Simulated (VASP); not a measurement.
# IrO2 (P4_2/mnm) in VASP: a series of runs

Runs on IrO2. Level: PBEsol. Tasks: single point.

Everything below comes from runs of VASP 6.6.1. Logs are shortened: lines on timing, memory, paths and dates and some standing lists are left out, and cuts for length are marked.

**1. The cell of the first run**

It takes space group P4_2/mnm (No. 136, tetragonal). The conventional cell has a = 4.505 Å, b = 4.505 Å, c = 3.159 Å, α = 90.00°, β = 90.00°, γ = 90.00°. Within 2.6 Å of Ir (site symmetry mmm) lie 6 O at 1.96 to 2.00 Å. Within 2.6 Å of O (site symmetry m2m) lie 3 Ir at 1.96 to 2.00 Å and 1 O at 2.45 Å.

**2. Single point, PBEsol**

File INCAR:

```
SYSTEM = IrO2
ALGO = Normal
EDIFF = 1E-6
ENCUT = 700
GGA = PS
GGA_COMPAT = .False.
ISIF = 2
ISMEAR = 0
LASPH = .True.
LCHARG = .False.
LREAL = .False.
LWAVE = .False.
NBANDS = 38
NELM = 120
PREC = Accurate
SIGMA = 0.1
```

File KPOINTS:

```
k-points
0
Gamma
  4 4 6
  0 0 0
```

File POSCAR:

```
IrO2
1.0
    4.5051000000      0.0000000000      0.0000000000
    0.0000000000      4.5051000000      0.0000000000
    0.0000000000      0.0000000000      3.1586000000
Ir O
2 4
Direct
    0.0000000000      0.0000000000      0.0000000000
    0.5000000000      0.5000000000      0.5000000000
    0.3077000000      0.3077000000      0.0000000000
    0.1923000000      0.8077000000      0.5000000000
    0.6923000000      0.6923000000      0.0000000000
    0.8077000000      0.1923000000      0.5000000000
```

Potentials or basis: VASP PAW PBE potentials, release 64 (Ir_sv_GW, O).

Started as:

```sh
cat potpaw_PBE.64/Ir_sv_GW/POTCAR potpaw_PBE.64/O/POTCAR > POTCAR
mpirun -np 1 vasp_std > vasp.out
```

OUTCAR:

```text
SYSTEM = IrO2
   EDIFF = 1E-6
   ENCUT = 700
   GGA = PS
   ISIF = 2
   ISMEAR = 0
   LASPH = .True.
   LREAL = .False.
   NELM = 120
   PREC = Accurate

 ion  position               nearest neighbor table
   1  0.000  0.000  0.000-   3 1.96   5 1.96   4 2.00   6 2.00   4 2.00   6 2.00
   2  0.500  0.500  0.500-   4 1.96   6 1.96   5 2.00   3 2.00   3 2.00   5 2.00
   3  0.308  0.308  0.000-   1 1.96   2 2.00   2 2.00
   4  0.192  0.808  0.500-   2 1.96   1 2.00   1 2.00
   5  0.692  0.692  0.000-   1 1.96   2 2.00   2 2.00
   6  0.808  0.192  0.500-   2 1.96   1 2.00   1 2.00

  LATTYP: Found a simple tetragonal cell.
 ALAT       =     4.5051000000
 C/A-ratio  =     0.7011165124

  Lattice vectors:

 A1 = (   4.5051000000,   0.0000000000,   0.0000000000)
 A2 = (   0.0000000000,   4.5051000000,   0.0000000000)
 A3 = (   0.0000000000,   0.0000000000,   3.1586000000)

Analysis of symmetry for initial positions (statically):
=====================================================================
 Subroutine PRICEL returns:
 Original cell was already a primitive cell.

 Routine SETGRP: Setting up the symmetry group for a
 simple tetragonal supercell.

 Subroutine GETGRP returns: Found 16 space group operations
 (whereof  8 operations were pure point group operations)
 out of a pool of 16 trial point group operations.

The static configuration has the point symmetry D_2h.
 The point group associated with its full space group is D_4h.

Analysis of symmetry for dynamics (positions and initial velocities):
=====================================================================
 Subroutine PRICEL returns:
 Original cell was already a primitive cell.

 Routine SETGRP: Setting up the symmetry group for a
 simple tetragonal supercell.

 Subroutine GETGRP returns: Found 16 space group operations
 (whereof  8 operations were pure point group operations)
 out of a pool of 16 trial point group operations.

The dynamic configuration has the point symmetry D_2h.
 The point group associated with its full space group is D_4h.

 Subroutine INISYM returns: Found 16 space group operations
 (whereof  8 operations are pure point group operations),
 and found     1 'primitive' translations

----------------------------------------------------------------------------------------

                                     Primitive cell

  volume of cell :      64.1067

  direct lattice vectors                    reciprocal lattice vectors
     4.505100000  0.000000000  0.000000000     0.221970655  0.000000000  0.000000000
     0.000000000  4.505100000  0.000000000     0.000000000  0.221970655  0.000000000
     0.000000000  0.000000000  3.158600000     0.000000000  0.000000000  0.316595960

  length of vectors
     4.505100000  4.505100000  3.158600000     0.221970655  0.221970655  0.316595960

  position of ions in fractional coordinates (direct lattice)
     0.000000000  0.000000000  0.000000000
     0.500000000  0.500000000  0.500000000
     0.307700000  0.307700000  0.000000000
     0.192300000  0.807700000  0.500000000
     0.692300000  0.692300000  0.000000000
     0.807700000  0.192300000  0.500000000

  ion indices of the primitive-cell ions
   primitive index   ion index
                 1           1
                 2           2
                 3           3
                 4           4
                 5           5
                 6           6

----------------------------------------------------------------------------------------

 KPOINTS: k-points

Automatic generation of k-mesh.
 Grid dimensions read from file:
 generate k-points for:    4    4    6

 Generating k-lattice:

  Cartesian coordinates                     Fractional coordinates (reciprocal lattice)
     0.055492664  0.000000000  0.000000000     0.250000000  0.000000000  0.000000000
     0.000000000  0.055492664  0.000000000     0.000000000  0.250000000  0.000000000
     0.000000000  0.000000000  0.052765993     0.000000000  0.000000000  0.166666667

  Length of vectors
     0.055492664  0.055492664  0.052765993

  Shift w.r.t. Gamma in fractional coordinates (k-lattice)
     0.000000000  0.000000000  0.000000000

 Subroutine IBZKPT returns following result:
 ===========================================

 Found     24 irreducible k-points:

 Following reciprocal coordinates:
            Coordinates               Weight
  0.000000  0.000000  0.000000      1.000000
  0.250000  0.000000  0.000000      4.000000
  0.500000  0.000000  0.000000      2.000000
  0.250000  0.250000  0.000000      4.000000
  0.500000  0.250000  0.000000      4.000000
  0.500000  0.500000  0.000000      1.000000
[... 16 lines left out ...]
  0.500000  0.250000  0.500000      4.000000
  0.500000  0.500000  0.500000      1.000000
   k-points           NKPTS =     24   k-points in BZ     NKDIM =     24   number of bands    NBANDS=     38
   number of dos      NEDOS =    301   number of ions     NIONS =      6
   total plane-waves  NPLWV =  44800
   dimension x,y,z NGX =    40 NGY =   40 NGZ =   28
   dimension x,y,z NGXF=    80 NGYF=   80 NGZF=   56
   ions per type =               2   4
   NGX,Y,Z   is equivalent  to a cutoff of  14.76, 14.76, 14.74 a.u.
   NGXF,Y,Z  is equivalent  to a cutoff of  29.52, 29.52, 29.47 a.u.
 SYSTEM =  IrO2
   PREC   = accura    normal or accurate (medium, high low for compatibility)
   ISTART =      0    job   : 0-new  1-cont  2-samecut
   ICHARG =      2    charge: 1-file 2-atom 10-const
   ISPIN  =      1    spin polarized calculation?
   LNONCOLLINEAR =      F non collinear calculations
   LSORBIT =      F    spin-orbit coupling
   LASPH  =      T    aspherical Exc in radial PAW
   ENCUT  =  700.0 eV  51.45 Ry    7.17 a.u.   9.72  9.72  6.81*2*pi/ulx,y,z
   NELM   =    120;   NELMIN=  2; NELMDL= -5     # of ELM steps
   EDIFF  = 0.1E-05   stopping-criterion for ELM
   LREAL  =      F    real-space projection
   EDIFFG = 0.1E-04   stopping-criterion for IOM
   NSW    =      0    number of steps for IOM
   IBRION =     -1    ionic relax: 0-MD 1-quasi-New 2-CG
   NFREE  =      0    steps in history (QN), initial steepest desc. (CG)
   ISIF   =      2    stress and relaxation
   ISYM   =      2    0-nonsym 1-usesym 2-fastsym
   POTIM  = 0.5000    time-step for ionic-motion
   TEBEG  =    0.0;   TEEND  =   0.0 temperature during run
   PSTRESS=    0.0 pullay stress
   NELECT =      58.0000    total number of electrons
   NUPDOWN=      -1.0000    fix difference up-down
   EMIN   =  10.00;   EMAX   =-10.00  energy-range for DOS
   EFERMI =   0.00;   METHOD = LEGACY
   ISMEAR =     0;   SIGMA  =   0.10  broadening in eV -4-tet -1-fermi 0-gaus
   EFERMI_NEDOS =   21; number of points for ismear=-14 and -15
   IALGO  =     38    algorithm
   IMIX   =      4    mixing-type and parameters
     AMIX     =   0.40;   BMIX     =  1.00
     AMIX_MAG =   1.60;   BMIX_MAG =  1.00
  volume/ion in A,a.u.               =      10.68        72.10
  Fermi-wavevector in a.u.,A,eV,Ry     =   1.583372  2.992139 34.110721  2.507067
  Thomas-Fermi vector in A             =   2.683153
   LORBIT       =      0    0 simple, 1 ext, 2 COOP (PROOUT), +10 PAW based schemes
   GGA     = PS    functional components
   LHFCALC =     F    Hartree Fock is set to
   AEXX    =    0.0000 exact exchange contribution
   IVDW    =     0    specifies the selected vdW correction
   LEPSILON=     F    determine dielectric tensor
   LRPA    =     F    only Hartree local field effects (RPA)
 non-spin polarized calculation
 Gauss-broadening in eV      SIGMA  =   0.10
  energy-cutoff  :      700.00
  volume of cell :       64.11
 maximum number of plane-waves:      2713
 NGX is ok and might be reduce to    40

 number of electron      58.0000003 magnetization

 Free energy of the ion-electron system (eV)
  ---------------------------------------------------
  ext. energy  EPLUGINS =         0.00000000
  ---------------------------------------------------
  free energy    TOTEN  =       -46.98638559 eV

  energy without entropy =      -46.96790456  energy(sigma->0) =      -46.97714507

 E-fermi :   7.1362     XC(G=0): -12.5273

 val. band max:        7.0867278377   @ k =   0.5000   0.2500   0.3333
 cond. band min:       7.1590518563   @ k =   0.5000   0.2500   0.0000
 fundamental gap:      0.0723240186
 Fermi energy:         7.1361880094

 k-point     1 :       0.0000    0.0000    0.0000
  band No.  band energies     occupation
      1     -86.3990      2.00000
      2     -86.3974      2.00000
      3     -43.2818      2.00000
      4     -43.2818      2.00000
      5     -43.1726      2.00000
      6     -43.1572      2.00000
[... 30 lines left out ...]
     37      15.4253      0.00000
     38      18.9461      0.00000

 k-point     2 :       0.2500    0.0000    0.0000
  band No.  band energies     occupation
      1     -86.3988      2.00000
      2     -86.3976      2.00000
      3     -43.2811      2.00000
      4     -43.2811      2.00000
      5     -43.1703      2.00000
      6     -43.1595      2.00000
[... 30 lines left out ...]
     37      15.7560      0.00000
     38      18.4068      0.00000

 k-point     3 :       0.5000    0.0000    0.0000
  band No.  band energies     occupation
      1     -86.3981      2.00000
      2     -86.3981      2.00000
      3     -43.2804      2.00000
      4     -43.2804      2.00000
      5     -43.1649      2.00000
      6     -43.1649      2.00000
[... 30 lines left out ...]
     37      16.9578      0.00000
     38      16.9578      0.00000

 k-point     4 :       0.2500    0.2500    0.0000
  band No.  band energies     occupation
      1     -86.3986      2.00000
      2     -86.3978      2.00000
      3     -43.2823      2.00000
      4     -43.2804      2.00000
      5     -43.1687      2.00000
      6     -43.1610      2.00000
[... 30 lines left out ...]
     37      15.7992      0.00000
     38      17.9088      0.00000
[... 703 lines left out ...]
      4     -43.2751      2.00000
      5     -43.2733      2.00000
      6     -43.2572      2.00000
[... 30 lines left out ...]
     37      17.9880      0.00000
     38      18.0273      0.00000

 k-point    23 :       0.5000    0.2500    0.5000
  band No.  band energies     occupation
      1     -86.3954      2.00000
      2     -86.3954      2.00000
      3     -43.2861      2.00000
      4     -43.2861      2.00000
      5     -43.2623      2.00000
      6     -43.2623      2.00000
[... 30 lines left out ...]
     37      17.0636      0.00000
     38      17.0636      0.00000

 k-point    24 :       0.5000    0.5000    0.5000
  band No.  band energies     occupation
      1     -86.3955      2.00000
      2     -86.3955      2.00000
      3     -43.2748      2.00000
      4     -43.2748      2.00000
      5     -43.2735      2.00000
      6     -43.2735      2.00000
[... 30 lines left out ...]
     37      16.8317      0.00000
     38      16.8317      0.00000

------------------------ aborting loop because EDIFF is reached ----------------------------------------

  FORCE on cell =-STRESS in cart. coord.  units (eV):
  Direction    XX          YY          ZZ          XY          YZ          ZX
  --------------------------------------------------------------------------------------
  -------------------------------------------------------------------------------------
  Total       -1.9373309     -1.9373309     -1.9848194      0.0000000      0.0000000      0.0000000
  in kB      -48.4184503    -48.4184503    -49.6053008      0.0000000      0.0000000      0.0000000
  external PRESSURE =     -48.8140671 kB  Pullay stress =       0.0000000 kB

 VOLUME and BASIS-vectors are now :
 -----------------------------------------------------------------------------
  energy-cutoff  :      700.00
  volume of cell :       64.11
      direct lattice vectors                 reciprocal lattice vectors
     4.505100000  0.000000000  0.000000000     0.221970655  0.000000000  0.000000000
     0.000000000  4.505100000  0.000000000     0.000000000  0.221970655  0.000000000
     0.000000000  0.000000000  3.158600000     0.000000000  0.000000000  0.316595960

 POSITION                                       TOTAL-FORCE (eV/Angst)
 -----------------------------------------------------------------------------------
      0.00000      0.00000      0.00000        -0.000000     -0.000000     -0.000000
      2.25255      2.25255      1.57930        -0.000000     -0.000000     -0.000000
      1.38622      1.38622      0.00000         0.115863      0.115863      0.000000
      0.86633      3.63877      1.57930        -0.115863      0.115863      0.000000
      3.11888      3.11888      0.00000        -0.115863     -0.115863     -0.000000
      3.63877      0.86633      1.57930         0.115863     -0.115863     -0.000000
 -----------------------------------------------------------------------------------
    total drift:                                0.000000     -0.000000     -0.000000

  FREE ENERGIE OF THE ION-ELECTRON SYSTEM (eV)
  ---------------------------------------------------
  free  energy   TOTEN  =       -46.9863855873 eV

  energy  without entropy=      -46.9679045587  energy(sigma->0) =      -46.97714507
```

Run time: 54 s. Hardware: 1 thread of AMD EPYC 7R13 (Zen 3), shared host; peak memory 0.22 GiB.

Results:

```
Free energy            : -46.9864 eV
Pressure               : -4.9 GPa
Largest force          : 0.164 eV/Å
Band gap on the k mesh : zero (bands 29 and 30 overlap by 1.34 eV)
```

Forces in eV/Å, atoms in the order of the input:
```
Ir   0.000  0.000  0.000
Ir   0.000  0.000  0.000
O    0.116  0.116  0.000
O   -0.116  0.116  0.000
O   -0.116 -0.116  0.000
O    0.116 -0.116  0.000
```

Levels at points of the mesh, in eV from the Fermi level:
```tsv
k point	band 26	band 27	band 28	band 29	band 30	band 31	band 32	band 33
(0.00, 0.00, 0.00)	-2.41	-2.34	-2.28	-2.23	0.78	1.29	4.10	4.15
(0.50, 0.00, 0.00)	-1.65	-1.26	-1.26	-0.27	-0.27	3.53	3.53	3.63
(0.50, 0.50, 0.00)	-2.51	-2.37	-2.37	0.25	0.25	2.52	2.52	4.14
(0.00, 0.00, 0.50)	-1.85	-0.66	-0.66	0.27	0.27	2.31	2.31	2.78
(0.50, 0.00, 0.50)	-2.76	-1.73	-1.73	0.56	0.56	1.16	1.16	4.60
(0.50, 0.50, 0.50)	-1.76	-1.20	-1.20	-0.48	-0.48	2.26	2.26	3.26
```

Caveat: the cell stands under tension; the PAW data sets were made with another functional, which shifts forces and pressure a little; spin-orbit coupling is left out, which moves the levels of the heavy elements.

**3. Single point, PBEsol**

This run uses another cell than the first one, of 10.51 Å³/atom.

File INCAR:

```
PREC = Accurate
ENCUT = 700
EDIFF = 1E-6
ISMEAR = 0
SIGMA = 0.1
LREAL = F
LASPH = T
NELM = 120
ALGO = Normal
ISIF = 2
LWAVE = F
LCHARG = F
GGA = PS
NBANDS = 38
GGA_COMPAT = F
```

File KPOINTS:

```
Automatic mesh
0
Gamma
  8 8 12
```

File POSCAR:

```
IrO2
1.0
    4.4715934200      0.0000000000      0.0000000000
    0.0000000000      4.4715934200      0.0000000000
    0.0000000000      0.0000000000      3.1537157163
Ir O
2 4
Direct
    0.0000000000      0.0000000000      0.0000000000
    0.5000000000      0.5000000000      0.5000000000
    0.3087893326      0.3087893326      0.0000000000
    0.1912106674      0.8087893326      0.5000000000
    0.6912106674      0.6912106674      0.0000000000
    0.8087893326      0.1912106674      0.5000000000
```

Potentials or basis: VASP PAW PBE potentials, release 64 (Ir_sv_GW, O).

Started as:

```sh
cat potpaw_PBE.64/Ir_sv_GW/POTCAR potpaw_PBE.64/O/POTCAR > POTCAR
mpirun -np 1 vasp_std > vasp.out
```

It took 5.7 min on 1 thread of AMD EPYC 7R43 (Zen 3), shared host; peak memory 0.4 GiB.

The run converged. Its results:

```yaml
Free_energy: -47.0069 eV
Pressure: -0.3 GPa
Largest_force: 0.009 eV/Å
Band_gap_on_the_k_mesh: zero (bands 29 and 30 overlap by 1.41 eV)
```

Forces in eV/Å, atoms in the order of the input:
```
Ir   0.000  0.000  0.000
Ir   0.000  0.000  0.000
O   -0.006 -0.006  0.000
O    0.006 -0.006  0.000
O    0.006  0.006  0.000
O   -0.006  0.006  0.000
```

Levels at points of the mesh, in eV from the Fermi level:
```
           k point  band 27  band 28  band 29  band 30  band 31  band 32
(0.00, 0.00, 0.00)    -2.41    -2.38    -2.25     0.83     1.29     4.18
(0.50, 0.00, 0.00)    -1.33    -1.33    -0.31    -0.31     3.63     3.63
(0.50, 0.50, 0.00)    -2.45    -2.45     0.21     0.21     2.60     2.60
(0.00, 0.00, 0.50)    -0.71    -0.71     0.27     0.27     2.32     2.32
(0.50, 0.00, 0.50)    -1.83    -1.83     0.56     0.56     1.19     1.19
(0.50, 0.50, 0.50)    -1.28    -1.28    -0.50    -0.50     2.27     2.27
```

Caveat: the PAW data sets were made with another functional, which shifts forces and pressure a little; spin-orbit coupling is left out, which moves the levels of the heavy elements.

The gap in the log of VASP goes by the Fermi energy; the results here count the filled bands.